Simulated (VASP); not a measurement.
# BaMg7 in VASP: further runs

The runs below take BaMg7 through single point, with PBE.

Program: VASP 6.6.1. These are calculated values, not measurements. Logs are shortened: lines on timing, memory, paths and dates and some standing lists are left out, and cuts for length are marked.

**1. The cell of the first run**

The structure is hexagonal, space group P-6m2 (No. 187). Conventional cell: a = 6.989 Å, b = 6.989 Å, c = 5.340 Å, α = 90.00°, β = 90.00°, γ = 120.00°. Ba (site symmetry -6m2) has 12 Mg at 3.45 to 3.50 Å within 4.5 Å. Mg (site symmetry -6m2) has 12 Mg at 3.39 to 3.50 Å within 4.5 Å. Mg (site symmetry mm2) has 10 Mg at 3.21 to 3.78 Å and 2 Ba at 3.45 Å within 4.2 Å. Within 4.3 Å of Mg (site symmetry mm2) lie 10 Mg at 3.28 to 3.62 Å and 2 Ba at 3.50 Å.

**2. Single point, PBE**

Contents of INCAR:

```
SYSTEM = BaMg7
PREC = Accurate
ENCUT = 520
EDIFF = 1E-6
ISMEAR = -1
SIGMA = 0.05
LREAL = .False.
LASPH = .True.
NELM = 80
ALGO = Normal
ISIF = 2
LWAVE = .False.
LCHARG = .False.
GGA = PE
NBANDS = 22
```

Contents of KPOINTS:

```
Automatic mesh
0
Gamma
  5 5 5
  0 0 0
```

Contents of POSCAR:

```
BaMg7
1.0
    6.9888552838      0.0000000000      0.0000000000
   -3.4944276418      6.0525262191      0.0000000000
    0.0000000000      0.0000000000      5.3397660569
Ba Mg
1 7
Direct
    0.0000000000      0.0000000000      0.5000000000
    0.6666666667      0.3333333333      0.0000000000
    0.6396500000      0.8198250000      0.0000000000
    0.1801750000      0.8198250000      0.0000000000
    0.1801750000      0.3603500000      0.0000000000
    0.4941580000      0.9883160000      0.5000000000
    0.4941580000      0.5058420000      0.5000000000
    0.0116840000      0.5058420000      0.5000000000
```

Potentials or basis: VASP PAW PBE potentials, release 64 (Ba_sv, Mg).

On the command line:

```
$ cat potpaw_PBE.64/Ba_sv/POTCAR potpaw_PBE.64/Mg/POTCAR > POTCAR
$ mpirun -np 1 vasp_std > vasp.out
```

OUTCAR:

```text
SYSTEM = BaMg7
   PREC = Accurate
   ENCUT = 520
   EDIFF = 1E-6
   ISMEAR = -1
   LREAL = .False.
   LASPH = .True.
   NELM = 80
   ISIF = 2
   GGA = PE

 ion  position               nearest neighbor table
   1  0.000  0.000  0.500-   4 3.45   4 3.45   5 3.45   5 3.45   3 3.45   3 3.45   8 3.50   8 3.50
                             6 3.50   6 3.50   7 3.50   7 3.50
   2  0.667  0.333  0.000-   6 3.39   6 3.39   8 3.39   8 3.39   7 3.39   7 3.39   3 3.50   5 3.50
                             4 3.50   4 3.50   3 3.50   5 3.50
   3  0.640  0.820  0.000-   4 3.21   5 3.21   6 3.28   6 3.28   7 3.28   7 3.28   1 3.45   1 3.45
                             2 3.50   2 3.50
   4  0.180  0.820  0.000-   5 3.21   3 3.21   8 3.28   8 3.28   6 3.28   6 3.28   1 3.45   1 3.45
                             2 3.50   2 3.50
   5  0.180  0.360  0.000-   4 3.21   3 3.21   8 3.28   8 3.28   7 3.28   7 3.28   1 3.45   1 3.45
                             2 3.50   2 3.50
   6  0.494  0.988  0.500-   3 3.28   3 3.28   4 3.28   4 3.28   7 3.37   8 3.37   2 3.39   2 3.39
                             1 3.50   1 3.50   7 3.62   8 3.62
   7  0.494  0.506  0.500-   3 3.28   3 3.28   5 3.28   5 3.28   6 3.37   8 3.37   2 3.39   2 3.39
                             1 3.50   1 3.50   6 3.62   8 3.62
   8  0.012  0.506  0.500-   5 3.28   5 3.28   4 3.28   4 3.28   7 3.37   6 3.37   2 3.39   2 3.39
                             1 3.50   1 3.50   7 3.62   6 3.62

  LATTYP: Found a hexagonal cell.
 ALAT       =     6.9888552838
 C/A-ratio  =     0.7640401525

  Lattice vectors:

 A1 = (   6.9888552838,   0.0000000000,   0.0000000000)
 A2 = (  -3.4944276418,   6.0525262191,   0.0000000000)
 A3 = (   0.0000000000,   0.0000000000,   5.3397660569)

Analysis of symmetry for initial positions (statically):
=====================================================================
 Subroutine PRICEL returns:
 Original cell was already a primitive cell.

 Routine SETGRP: Setting up the symmetry group for a
 hexagonal supercell.

 Subroutine GETGRP returns: Found 12 space group operations
 (whereof 12 operations were pure point group operations)
 out of a pool of 24 trial point group operations.

The static configuration has the point symmetry D_3h.

Analysis of symmetry for dynamics (positions and initial velocities):
=====================================================================
 Subroutine PRICEL returns:
 Original cell was already a primitive cell.

 Routine SETGRP: Setting up the symmetry group for a
 hexagonal supercell.

 Subroutine GETGRP returns: Found 12 space group operations
 (whereof 12 operations were pure point group operations)
 out of a pool of 24 trial point group operations.

The dynamic configuration has the point symmetry D_3h.

 Subroutine INISYM returns: Found 12 space group operations
 (whereof 12 operations are pure point group operations),
 and found     1 'primitive' translations

----------------------------------------------------------------------------------------

                                     Primitive cell

  volume of cell :     225.8733

  direct lattice vectors                    reciprocal lattice vectors
     6.988855284  0.000000000  0.000000000     0.143084949  0.082610134  0.000000000
    -3.494427642  6.052526219  0.000000000     0.000000000  0.165220267  0.000000000
     0.000000000  0.000000000  5.339766057     0.000000000  0.000000000  0.187274122

  length of vectors
     6.988855284  6.988855284  5.339766057     0.165220267  0.165220267  0.187274122

  position of ions in fractional coordinates (direct lattice)
     0.000000000  0.000000000  0.500000000
     0.666666667  0.333333333  0.000000000
     0.639650000  0.819825000  0.000000000
     0.180175000  0.819825000  0.000000000
     0.180175000  0.360350000  0.000000000
     0.494158000  0.988316000  0.500000000
     0.494158000  0.505842000  0.500000000
     0.011684000  0.505842000  0.500000000

  ion indices of the primitive-cell ions
   primitive index   ion index
                 1           1
                 2           2
                 3           3
                 4           4
                 5           5
                 6           6
                 7           7
                 8           8

----------------------------------------------------------------------------------------

 KPOINTS: Automatic mesh

Automatic generation of k-mesh.
 Grid dimensions read from file:
 generate k-points for:    5    5    5

 Generating k-lattice:

  Cartesian coordinates                     Fractional coordinates (reciprocal lattice)
     0.028616990  0.016522027  0.000000000     0.200000000  0.000000000  0.000000000
     0.000000000  0.033044053  0.000000000     0.000000000  0.200000000  0.000000000
     0.000000000  0.000000000  0.037454824     0.000000000  0.000000000  0.200000000

  Length of vectors
     0.033044053  0.033044053  0.037454824

  Shift w.r.t. Gamma in fractional coordinates (k-lattice)
     0.000000000  0.000000000  0.000000000

 Subroutine IBZKPT returns following result:
 ===========================================

 Found     15 irreducible k-points:

 Following reciprocal coordinates:
            Coordinates               Weight
  0.000000  0.000000  0.000000      1.000000
  0.200000  0.000000  0.000000      6.000000
  0.400000 -0.000000  0.000000      6.000000
  0.200000  0.200000  0.000000      6.000000
  0.400000  0.200000  0.000000      6.000000
  0.000000  0.000000  0.200000      2.000000
  0.200000  0.000000  0.200000     12.000000
  0.400000 -0.000000  0.200000     12.000000
  0.200000  0.200000  0.200000     12.000000
  0.400000  0.200000  0.200000     12.000000
  0.000000  0.000000  0.400000      2.000000
  0.200000  0.000000  0.400000     12.000000
  0.400000 -0.000000  0.400000     12.000000
  0.200000  0.200000  0.400000     12.000000
  0.400000  0.200000  0.400000     12.000000
   k-points           NKPTS =     15   k-points in BZ     NKDIM =     15   number of bands    NBANDS=     22
   number of dos      NEDOS =    301   number of ions     NIONS =      8
   total plane-waves  NPLWV = 116640
   dimension x,y,z NGX =    54 NGY =   54 NGZ =   40
   dimension x,y,z NGXF=   108 NGYF=  108 NGZF=   80
   ions per type =               1   7
   NGX,Y,Z   is equivalent  to a cutoff of  12.85, 12.85, 12.45 a.u.
   NGXF,Y,Z  is equivalent  to a cutoff of  25.69, 25.69, 24.91 a.u.
 SYSTEM =  BaMg7
   PREC   = accura    normal or accurate (medium, high low for compatibility)
   ISTART =      0    job   : 0-new  1-cont  2-samecut
   ICHARG =      2    charge: 1-file 2-atom 10-const
   ISPIN  =      1    spin polarized calculation?
   LNONCOLLINEAR =      F non collinear calculations
   LSORBIT =      F    spin-orbit coupling
   LASPH  =      T    aspherical Exc in radial PAW
   ENCUT  =  520.0 eV  38.22 Ry    6.18 a.u.  12.99 12.99  9.93*2*pi/ulx,y,z
   NELM   =     80;   NELMIN=  2; NELMDL= -5     # of ELM steps
   EDIFF  = 0.1E-05   stopping-criterion for ELM
   LREAL  =      F    real-space projection
   EDIFFG = 0.1E-04   stopping-criterion for IOM
   NSW    =      0    number of steps for IOM
   IBRION =     -1    ionic relax: 0-MD 1-quasi-New 2-CG
   NFREE  =      0    steps in history (QN), initial steepest desc. (CG)
   ISIF   =      2    stress and relaxation
   ISYM   =      2    0-nonsym 1-usesym 2-fastsym
   POTIM  = 0.5000    time-step for ionic-motion
   TEBEG  =    0.0;   TEEND  =   0.0 temperature during run
   PSTRESS=    0.0 pullay stress
   NELECT =      24.0000    total number of electrons
   NUPDOWN=      -1.0000    fix difference up-down
   EMIN   =  10.00;   EMAX   =-10.00  energy-range for DOS
   EFERMI =   0.00;   METHOD = LEGACY
   ISMEAR =    -1;   SIGMA  =   0.05  broadening in eV -4-tet -1-fermi 0-gaus
   EFERMI_NEDOS =   21; number of points for ismear=-14 and -15
   IALGO  =     38    algorithm
   IMIX   =      4    mixing-type and parameters
     AMIX     =   0.40;   BMIX     =  1.00
     AMIX_MAG =   1.60;   BMIX_MAG =  1.00
  volume/ion in A,a.u.               =      28.23       190.53
  Fermi-wavevector in a.u.,A,eV,Ry     =   0.775396  1.465286  8.180354  0.601239
  Thomas-Fermi vector in A             =   1.877655
   LORBIT       =      0    0 simple, 1 ext, 2 COOP (PROOUT), +10 PAW based schemes
   GGA     = PE    functional components
   LHFCALC =     F    Hartree Fock is set to
   AEXX    =    0.0000 exact exchange contribution
   IVDW    =     0    specifies the selected vdW correction
   LEPSILON=     F    determine dielectric tensor
   LRPA    =     F    only Hartree local field effects (RPA)
 non-spin polarized calculation
  energy-cutoff  :      520.00
  volume of cell :      225.87
 maximum number of plane-waves:      6099
 NGX is ok and might be reduce to    54

 number of electron      24.0000000 magnetization

 Free energy of the ion-electron system (eV)
  ---------------------------------------------------
  ext. energy  EPLUGINS =         0.00000000
  ---------------------------------------------------
  free energy    TOTEN  =       -11.73647011 eV

  energy without entropy =      -11.70229935  energy(sigma->0) =      -11.71938473

 E-fermi :   2.1243     XC(G=0):  -8.2127

 val. band max:        2.1231433190   @ k =   0.4000   0.2000   0.4000
 cond. band min:       2.1421663824   @ k =   0.2000   0.0000   0.4000
 fundamental gap:      0.0190230634
 Fermi energy:         2.1243015627

 k-point     1 :       0.0000    0.0000    0.0000
  band No.  band energies     occupation
      1     -25.7058      2.00000
      2     -11.0846      2.00000
      3     -11.0846      2.00000
      4     -11.0449      2.00000
      5      -3.7858      2.00000
      6      -0.4007      2.00000
[... 14 lines left out ...]
     21       5.1190      0.00000
     22       5.5104      0.00000
[... 327 lines left out ...]
  band No.  band energies     occupation
      1     -25.7041      2.00000
      2     -11.1141      2.00000
      3     -11.0861      2.00000
      4     -11.0816      2.00000
      5      -2.0852      2.00000
      6      -1.6131      2.00000
[... 14 lines left out ...]
     21       5.3546      0.00000
     22       6.0641      0.00000

------------------------ aborting loop because EDIFF is reached ----------------------------------------

  FORCE on cell =-STRESS in cart. coord.  units (eV):
  Direction    XX          YY          ZZ          XY          YZ          ZX
  --------------------------------------------------------------------------------------
  -------------------------------------------------------------------------------------
  Total       -0.7006284     -0.7006284     -0.5818618     -0.0000000      0.0000000      0.0000000
  in kB       -4.9697367     -4.9697367     -4.1272945     -0.0000000      0.0000000      0.0000000
  external PRESSURE =      -4.6889226 kB  Pullay stress =       0.0000000 kB

 VOLUME and BASIS-vectors are now :
 -----------------------------------------------------------------------------
  energy-cutoff  :      520.00
  volume of cell :      225.87
      direct lattice vectors                 reciprocal lattice vectors
     6.988855284  0.000000000  0.000000000     0.143084949  0.082610134  0.000000000
    -3.494427642  6.052526219  0.000000000     0.000000000  0.165220267  0.000000000
     0.000000000  0.000000000  5.339766057     0.000000000  0.000000000  0.187274122

 POSITION                                       TOTAL-FORCE (eV/Angst)
 -----------------------------------------------------------------------------------
      0.00000      0.00000      2.66988        -0.000000     -0.000000     -0.000000
      3.49443      2.01751      0.00000        -0.000000     -0.000000     -0.000000
      1.60560      4.96201      0.00000        -0.084984     -0.049066     -0.000000
     -1.60560      4.96201      0.00000         0.084984     -0.049066     -0.000000
      0.00000      2.18103      0.00000         0.000000      0.098131     -0.000000
      0.00000      5.98181      2.66988        -0.000000     -0.027506     -0.000000
      1.68597      3.06162      2.66988        -0.023821      0.013753      0.000000
     -1.68597      3.06162      2.66988         0.023821      0.013753      0.000000
 -----------------------------------------------------------------------------------
    total drift:                                0.000000     -0.000000      0.000000

  FREE ENERGIE OF THE ION-ELECTRON SYSTEM (eV)
  ---------------------------------------------------
  free  energy   TOTEN  =       -11.7364701133 eV

  energy  without entropy=      -11.7022993545  energy(sigma->0) =      -11.71938473
```

It took 46 s on 1 thread of Intel Xeon 6975P-C (Granite Rapids), shared host; peak memory 0.34 GiB.

Results:

```
Free energy            : -11.7365 eV
Pressure               : -0.5 GPa
Largest force          : 0.098 eV/Å
Band gap on the k mesh : zero (bands 12 and 13 overlap by 1.11 eV)
```

Forces in eV/Å, atoms in the order of the input:
```
Ba   0.000  0.000  0.000
Mg   0.000  0.000  0.000
Mg  -0.085 -0.049  0.000
Mg   0.085 -0.049  0.000
Mg   0.000  0.098  0.000
Mg   0.000 -0.028  0.000
Mg  -0.024  0.014  0.000
Mg   0.024  0.014  0.000
```

Caveat: spin-orbit coupling is left out, which moves the levels of the heavy elements.

**3. Single point, PBE**

This run uses another cell than the first one, of 28.79 Å³/atom.

Contents of INCAR:

```
PREC = Accurate
ENCUT = 520
EDIFF = 1E-6
ISMEAR = -1
SIGMA = 0.05
LREAL = False
LASPH = True
NELM = 60
ALGO = Normal
ISIF = 2
LWAVE = False
LCHARG = False
GGA = PE
NBANDS = 22
```

Contents of KPOINTS:

```
regular mesh
0
Gamma
  5 5 5
```

POSCAR, as its differences from that of step 2:

```diff
@@ -2,5 +2,5 @@
 1.0
-    6.9888552838      0.0000000000      0.0000000000
-   -3.4944276418      6.0525262191      0.0000000000
-    0.0000000000      0.0000000000      5.3397660569
+    7.0342387326      0.0000000000      0.0000000000
+   -3.5171193662      6.0918294387      0.0000000000
+    0.0000000000      0.0000000000      5.3744408341
 Ba Mg
```

Potentials or basis: VASP PAW PBE potentials, release 64 (Ba_sv, Mg).

On the command line:

```
$ cat potpaw_PBE.64/Ba_sv/POTCAR potpaw_PBE.64/Mg/POTCAR > POTCAR
$ mpirun -np 1 vasp_std > vasp.out
```

OUTCAR:

```text
PREC = Accurate
   ENCUT = 520
   EDIFF = 1E-6
   ISMEAR = -1
   LREAL = False
   LASPH = True
   NELM = 60
   ISIF = 2
   GGA = PE

 ion  position               nearest neighbor table
   1  0.000  0.000  0.500-   4 3.47   4 3.47   5 3.47   5 3.47   3 3.47   3 3.47   8 3.52   8 3.52
                             6 3.52   6 3.52   7 3.52   7 3.52
   2  0.667  0.333  0.000-   6 3.41   6 3.41   8 3.41   8 3.41   7 3.41   7 3.41   3 3.52   5 3.52
                             4 3.52   4 3.52   3 3.52   5 3.52
   3  0.640  0.820  0.000-   4 3.23   5 3.23   6 3.30   6 3.30   7 3.30   7 3.30   1 3.47   1 3.47
                             2 3.52   2 3.52
   4  0.180  0.820  0.000-   5 3.23   3 3.23   8 3.30   8 3.30   6 3.30   6 3.30   1 3.47   1 3.47
[... 585 lines left out ...]
  in kB       -9.1940248     -9.1940248     -9.0160018     -0.0000000     -0.0000000      0.0000000
  external PRESSURE =      -9.1346838 kB  Pullay stress =       0.0000000 kB

 VOLUME and BASIS-vectors are now :
 -----------------------------------------------------------------------------
  energy-cutoff  :      520.00
  volume of cell :      230.30
      direct lattice vectors                 reciprocal lattice vectors
     7.034238733  0.000000000  0.000000000     0.142161794  0.082077150  0.000000000
    -3.517119366  6.091829439  0.000000000     0.000000000  0.164154300  0.000000000
     0.000000000  0.000000000  5.374440834     0.000000000  0.000000000  0.186065868

 POSITION                                       TOTAL-FORCE (eV/Angst)
 -----------------------------------------------------------------------------------
      0.00000      0.00000      2.68722         0.000000      0.000000      0.000000
      3.51712      2.03061      0.00000         0.000000      0.000000      0.000000
      1.61603      4.99423      0.00000        -0.094105     -0.054332      0.000000
     -1.61603      4.99423      0.00000         0.094105     -0.054332      0.000000
      0.00000      2.19519      0.00000         0.000000      0.108663      0.000000
      0.00000      6.02065      2.68722        -0.000000     -0.034677      0.000000
      1.69692      3.08150      2.68722        -0.030031      0.017338     -0.000000
     -1.69692      3.08150      2.68722         0.030031      0.017338     -0.000000
 -----------------------------------------------------------------------------------
    total drift:                                0.000000     -0.000000      0.000000

  FREE ENERGIE OF THE ION-ELECTRON SYSTEM (eV)
  ---------------------------------------------------
  free  energy   TOTEN  =       -11.7172937995 eV

  energy  without entropy=      -11.6817975345  energy(sigma->0) =      -11.69954567
```

OSZICAR:

```text
N       E                     dE             d eps       ncg     rms          rms(c)
DAV:   1     0.930275143735E+02    0.93028E+02   -0.78804E+03   660   0.822E+02
DAV:   2    -0.160813858554E+01   -0.94636E+02   -0.90942E+02   892   0.130E+02
DAV:   3    -0.118409620179E+02   -0.10233E+02   -0.10105E+02   864   0.421E+01
DAV:   4    -0.123582679948E+02   -0.51731E+00   -0.51635E+00  1014   0.768E+00
DAV:   5    -0.123622757684E+02   -0.40078E-02   -0.40076E-02   848   0.815E-01    0.480E+00
DAV:   6    -0.117596341004E+02    0.60264E+00   -0.16065E+00   932   0.315E+00    0.224E+00
DAV:   7    -0.117298837470E+02    0.29750E-01   -0.30013E-01   880   0.161E+00    0.108E+00
DAV:   8    -0.117174719414E+02    0.12412E-01   -0.31247E-02   802   0.916E-01    0.115E-01
DAV:   9    -0.117172770253E+02    0.19492E-03   -0.16238E-03   854   0.164E-01    0.404E-02
DAV:  10    -0.117172899139E+02   -0.12889E-04   -0.16184E-04   896   0.574E-02    0.149E-02
DAV:  11    -0.117172917208E+02   -0.18069E-05   -0.22438E-05   902   0.218E-02    0.501E-03
DAV:  12    -0.117172937282E+02   -0.20074E-05   -0.18599E-06   652   0.731E-03    0.202E-03
DAV:  13    -0.117172937995E+02   -0.71262E-07   -0.38351E-07   486   0.336E-03
   1 F= -.11717294E+02 E0= -.11699546E+02  d E =-.354963E-01
```

It took 47 s on 1 thread of Intel Xeon 6975P-C (Granite Rapids), shared host; peak memory 0.35 GiB.

Results:

```yaml
Free_energy: -11.7173 eV
Pressure: -0.9 GPa
Largest_force: 0.109 eV/Å
Band_gap_on_the_k_mesh: zero (bands 12 and 13 overlap by 1.08 eV)
```

Forces in eV/Å, atoms in the order of the input:
```
Ba   0.000  0.000  0.000
Mg   0.000  0.000  0.000
Mg  -0.094 -0.054  0.000
Mg   0.094 -0.054  0.000
Mg   0.000  0.109  0.000
Mg   0.000 -0.035  0.000
Mg  -0.030  0.017  0.000
Mg   0.030  0.017  0.000
```

Caveat: spin-orbit coupling is left out, which moves the levels of the heavy elements.

(Continued in part 2 of 2.)
